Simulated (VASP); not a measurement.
# Al2O5 (P4mm) in VASP: single point with PBE

Aim: the single point of Al2O5 with PBE.

Program: VASP 6.6.1. These are calculated values, not measurements. Logs are shortened: lines on timing, memory, paths and dates and some standing lists are left out, and cuts for length are marked.

**1. The cell of the first run**

It takes space group P4mm (No. 99, tetragonal). Conventional cell: a = 4.311 Å, b = 4.311 Å, c = 5.399 Å, α = 90.00°, β = 90.00°, γ = 90.00°. Al (site symmetry 2mm) has 4 O at 1.90 to 2.23 Å within 2.5 Å. Within 1.8 Å of O (site symmetry m) lie 1 O at 1.36 Å. Within 3.0 Å of O (site symmetry 4mm) lie 4 Al at 2.23 Å and 4 O at 2.78 Å.

The cell was generated, and may not be a known phase.

**2. Single point, PBE**

INCAR

```
PREC     = Accurate       # precision mode
ENCUT    = 600            # plane-wave cutoff, eV
EDIFF    = 1E-6           # SCF threshold, eV
ISMEAR   = 0              # smearing method
SIGMA    = 0.2            # smearing width, eV
LREAL    = False          # projectors in reciprocal space
LASPH    = True           # aspherical terms in the spheres
NELM     = 120            # most SCF steps
ALGO     = Normal         # electronic algorithm
ISIF     = 2              # what is computed and relaxed
LWAVE    = False          # write WAVECAR
LCHARG   = True           # write CHGCAR
GGA      = PE             # functional
LELF     = True           # ELF
LVHAR    = True         
NBANDS   = 27             # bands
GGA_COMPAT= False
```

KPOINTS

```
regular mesh
0
Gamma
  4 4 3
```

POSCAR

```
Al2O5
1.0
    4.3111266701      0.0000000000      0.0000000000
    0.0000000000      4.3111266701      0.0000000000
    0.0000000000      0.0000000000      5.3987356550
Al O
2 5
Direct
    0.5000000000      0.0000000000      0.6836145787
    0.0000000000      0.5000000000      0.6836145787
    0.8421051126      0.5000000000      0.3541429397
    0.1578948874      0.5000000000      0.3541429397
    0.5000000000      0.8421051126      0.3541429397
    0.5000000000      0.1578948874      0.3541429397
    0.5000000000      0.5000000000      0.7906880135
```

Potentials or basis: VASP PAW PBE potentials, release 64 (Al, O).

Started as:

```
> cat potpaw_PBE.64/Al/POTCAR potpaw_PBE.64/O/POTCAR > POTCAR
> mpirun -np 1 vasp_std > vasp.out
```

OUTCAR:

```text
PREC = Accurate
   ENCUT = 600
   EDIFF = 1E-6
   ISMEAR = 0
   LREAL = False
   LASPH = True
   NELM = 120
   ISIF = 2
   GGA = PE

 ion  position               nearest neighbor table
   1  0.500  0.000  0.684-   5 1.90   6 1.90   7 2.23   7 2.23   2 3.05   2 3.05   2 3.05   2 3.05

   2  0.000  0.500  0.684-   3 1.90   4 1.90   7 2.23   7 2.23   1 3.05   1 3.05   1 3.05   1 3.05

   3  0.842  0.500  0.354-   4 1.36   2 1.90
   4  0.158  0.500  0.354-   3 1.36   2 1.90
   5  0.500  0.842  0.354-   6 1.36   1 1.90
   6  0.500  0.158  0.354-   5 1.36   1 1.90
   7  0.500  0.500  0.791-   1 2.23   2 2.23   1 2.23   2 2.23

  LATTYP: Found a simple tetragonal cell.
 ALAT       =     4.3111266701
 C/A-ratio  =     1.2522795242

  Lattice vectors:

 A1 = (   4.3111266701,   0.0000000000,   0.0000000000)
 A2 = (   0.0000000000,   4.3111266701,   0.0000000000)
 A3 = (   0.0000000000,   0.0000000000,   5.3987356550)

Analysis of symmetry for initial positions (statically):
=====================================================================
 Subroutine PRICEL returns:
 Original cell was already a primitive cell.

 Routine SETGRP: Setting up the symmetry group for a
 simple tetragonal supercell.

 Subroutine GETGRP returns: Found  8 space group operations
 (whereof  8 operations were pure point group operations)
 out of a pool of 16 trial point group operations.

The static configuration has the point symmetry C_4v.

Analysis of symmetry for dynamics (positions and initial velocities):
=====================================================================
 Subroutine PRICEL returns:
 Original cell was already a primitive cell.

 Routine SETGRP: Setting up the symmetry group for a
 simple tetragonal supercell.

 Subroutine GETGRP returns: Found  8 space group operations
 (whereof  8 operations were pure point group operations)
 out of a pool of 16 trial point group operations.

The dynamic configuration has the point symmetry C_4v.

 Subroutine INISYM returns: Found  8 space group operations
 (whereof  8 operations are pure point group operations),
 and found     1 'primitive' translations

----------------------------------------------------------------------------------------

                                     Primitive cell
[... 88 lines left out ...]
   EDIFF  = 0.1E-05   stopping-criterion for ELM
   LREAL  =      F    real-space projection
   EDIFFG = 0.1E-04   stopping-criterion for IOM
   NSW    =      0    number of steps for IOM
   IBRION =     -1    ionic relax: 0-MD 1-quasi-New 2-CG
   NFREE  =      0    steps in history (QN), initial steepest desc. (CG)
   ISIF   =      2    stress and relaxation
   ISYM   =      2    0-nonsym 1-usesym 2-fastsym
   POTIM  = 0.5000    time-step for ionic-motion
   TEBEG  =    0.0;   TEEND  =   0.0 temperature during run
   PSTRESS=    0.0 pullay stress
   NELECT =      36.0000    total number of electrons
   NUPDOWN=      -1.0000    fix difference up-down
   EMIN   =  10.00;   EMAX   =-10.00  energy-range for DOS
   EFERMI =   0.00;   METHOD = LEGACY
   ISMEAR =     0;   SIGMA  =   0.20  broadening in eV -4-tet -1-fermi 0-gaus
   EFERMI_NEDOS =   21; number of points for ismear=-14 and -15
   IALGO  =     38    algorithm
   IMIX   =      4    mixing-type and parameters
     AMIX     =   0.40;   BMIX     =  1.00
     AMIX_MAG =   1.60;   BMIX_MAG =  1.00
  volume/ion in A,a.u.               =      14.33        96.73
  Fermi-wavevector in a.u.,A,eV,Ry     =   1.163281  2.198281 18.411697  1.353222
  Thomas-Fermi vector in A             =   2.299832
   LORBIT       =      0    0 simple, 1 ext, 2 COOP (PROOUT), +10 PAW based schemes
   GGA     = PE    functional components
   LHFCALC =     F    Hartree Fock is set to
   AEXX    =    0.0000 exact exchange contribution
   IVDW    =     0    specifies the selected vdW correction
   LEPSILON=     F    determine dielectric tensor
   LRPA    =     F    only Hartree local field effects (RPA)
 non-spin polarized calculation
 Gauss-broadening in eV      SIGMA  =   0.20
  energy-cutoff  :      600.00
  volume of cell :      100.34
 maximum number of plane-waves:      3374
 NGX is ok and might be reduce to    36

 number of electron      35.9999993 magnetization

 Free energy of the ion-electron system (eV)
  ---------------------------------------------------
  ext. energy  EPLUGINS =         0.00000000
  ---------------------------------------------------
  free energy    TOTEN  =       -33.28640611 eV

  energy without entropy =      -33.21591354  energy(sigma->0) =      -33.25115982

 E-fermi :   2.2284     XC(G=0):  -8.8667

 val. band max:        2.0851259577   @ k =   0.5000   0.0000   0.3333
 cond. band min:       2.3101964174   @ k =   0.5000   0.5000   0.3333
 fundamental gap:      0.2250704597
 Fermi energy:         2.2284171013

 k-point     1 :       0.0000    0.0000    0.0000
  band No.  band energies     occupation
      1     -22.2788      2.00000
      2     -21.3707      2.00000
      3     -15.3962      2.00000
      4     -12.7166      2.00000
      5     -12.7166      2.00000
      6      -6.8412      2.00000
[... 349 lines left out ...]
     26       8.8281      0.00000
     27      10.6960      0.00000

------------------------ aborting loop because EDIFF is reached ----------------------------------------

  FORCE on cell =-STRESS in cart. coord.  units (eV):
  Direction    XX          YY          ZZ          XY          YZ          ZX
  --------------------------------------------------------------------------------------
  -------------------------------------------------------------------------------------
  Total        0.2593999      0.2593999      0.4837178      0.0000000      0.0000000      0.0000000
  in kB        4.1419684      4.1419684      7.7237644      0.0000000      0.0000000      0.0000000
  external PRESSURE =       5.3359004 kB  Pullay stress =       0.0000000 kB

 VOLUME and BASIS-vectors are now :
 -----------------------------------------------------------------------------
  energy-cutoff  :      600.00
  volume of cell :      100.34
      direct lattice vectors                 reciprocal lattice vectors
     4.311126670  0.000000000  0.000000000     0.231957926  0.000000000  0.000000000
     0.000000000  4.311126670  0.000000000     0.000000000  0.231957926  0.000000000
     0.000000000  0.000000000  5.398735655     0.000000000  0.000000000  0.185228554

 POSITION                                       TOTAL-FORCE (eV/Angst)
 -----------------------------------------------------------------------------------
      2.15556      0.00000      3.69065         0.000000     -0.000000      0.082255
      0.00000      2.15556      3.69065         0.000000     -0.000000      0.082255
      3.63042      2.15556      1.91192        -0.387714      0.000000     -0.047726
      0.68070      2.15556      1.91192         0.387714     -0.000000     -0.047726
      2.15556      3.63042      1.91192         0.000000     -0.387714     -0.047726
      2.15556      0.68070      1.91192         0.000000      0.387714     -0.047726
      2.15556      2.15556      4.26872         0.000000      0.000000      0.026396
 -----------------------------------------------------------------------------------
    total drift:                                0.000000      0.000000      0.000549

  FREE ENERGIE OF THE ION-ELECTRON SYSTEM (eV)
  ---------------------------------------------------
  free  energy   TOTEN  =       -33.2864061091 eV

  energy  without entropy=      -33.2159135373  energy(sigma->0) =      -33.25115982
```

stdout:

```text
POSCAR found type information on POSCAR AlO
 POSCAR found :  2 types and       7 ions
 scaLAPACK will be used
 LDA part: xc-table for (Slater+PW92), standard interpolation
 POSCAR, INCAR and KPOINTS ok, starting setup
 FFT: planning ... GRIDC
 FFT: planning ... GRID_SOFT
 FFT: planning ... GRID
 WAVECAR not read
 entering main loop
```

It took 46 s on 1 thread of Intel Xeon 8481C, shared host; peak memory 0.24 GiB.

What came out:

```yaml
Free_energy: -33.2864 eV
Pressure: 0.5 GPa
Largest_force: 0.391 eV/Å
Band_gap_on_the_k_mesh: zero (filled and empty bands touch)
```

Forces in eV/Å, atoms in the order of the input:
```
Al   0.000  0.000  0.082
Al   0.000  0.000  0.082
O   -0.388  0.000 -0.048
O    0.388  0.000 -0.048
O    0.000 -0.388 -0.048
O    0.000  0.388 -0.048
O    0.000  0.000  0.026
```

Levels at points of the mesh, in eV from the Fermi level:
| k point | band 15 | band 16 | band 17 | band 18 | band 19 | band 20 | band 21 | band 22 |
| --- | --- | --- | --- | --- | --- | --- | --- | --- |
| (0.00, 0.00, 0.00) | -2.76 | -1.94 | -1.15 | -1.15 | 1.89 | 1.96 | 4.27 | 4.27 |
| (0.50, 0.00, 0.00) | -1.14 | -0.69 | -0.49 | -0.37 | 0.09 | 0.18 | 3.20 | 4.62 |
| (0.50, 0.50, 0.00) | -0.98 | -0.89 | -0.15 | 0.08 | 0.08 | 2.19 | 2.19 | 4.07 |

Caveat: the k points lie up to 0.39 Å⁻¹ apart.

The gap in the log of VASP goes by the Fermi energy; the results here count the filled bands.